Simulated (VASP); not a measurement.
A run of VASP 6.6.1 is set up as follows.

File POSCAR:

```
WS2
1.0
    3.1699794392      0.0000000000      0.0000000000
   -1.5849897196      2.7452827238      0.0000000000
    0.0000000000      0.0000000000     19.1252584108
S W
2 1
Direct
    0.6666666667      0.3333333333      0.4182950017
    0.6666666667      0.3333333333      0.5817049983
    0.3333333333      0.6666666667      0.5000000000
```

The input INCAR.step1:

```
PREC = Accurate ; ENCUT = 400
EDIFF = 1E-5 ; ISMEAR = 0
SIGMA = 0.03 ; LREAL = False
LASPH = True ; NELM = 120
ALGO = Normal ; ISIF = 2
LWAVE = True ; LCHARG = False
LDIPOL = True ; IDIPOL = 3
DIPOL = 0.5 0.5 0.500 ; NBANDS = 20
GGA = PE ; GGA_COMPAT = False
NELMDL = -8
```

File INCAR.step2:

```
PREC = Accurate ; ENCUT = 400
EDIFF = 1E-6 ; ISMEAR = 0
SIGMA = 0.03 ; LREAL = False
LASPH = True ; NELM = 120
ALGO = Normal ; ISIF = 2
LWAVE = False ; LCHARG = False
LDIPOL = True ; IDIPOL = 3
DIPOL = 0.5 0.5 0.500 ; GGA = PE
LHFCALC = True ; HFSCREEN = 0.2079
PRECFOCK = Normal ; NBANDS = 20
ISTART = 1 ; GGA_COMPAT = False
```

Contents of KPOINTS:

```
regular mesh
0
Gamma
  6 6 1
```

Potentials or basis: VASP PAW PBE potentials, release 64 (S, W_sv).

Run with:

```bash
$ cat potpaw_PBE.64/S/POTCAR potpaw_PBE.64/W_sv/POTCAR > POTCAR
$ cp INCAR.step1 INCAR
$ mpirun -np 1 vasp_std > vasp.out
$ cp INCAR.step2 INCAR
$ mpirun -np 1 vasp_std > vasp.out
```

Task: Estimate the largest force.

Result: 0.247 eV/Å.

Task: What does it give for the band gap on the k mesh?

Result: 2.34 eV.

Forces on the atoms (eV/Å):
```
S    0.000  0.000  0.247
S    0.000  0.000 -0.247
W    0.000  0.000  0.000
```

Caveat: the PAW data sets were made with another functional, which shifts forces and pressure a little; spin-orbit coupling is left out, which moves the levels of the heavy elements.

Run time: the HSE06 single point behind this (3 atoms in its input) needed 15 min of wall time on one MPI rank of virtual AMD Turin. The host was shared with other jobs, which can slow a run.
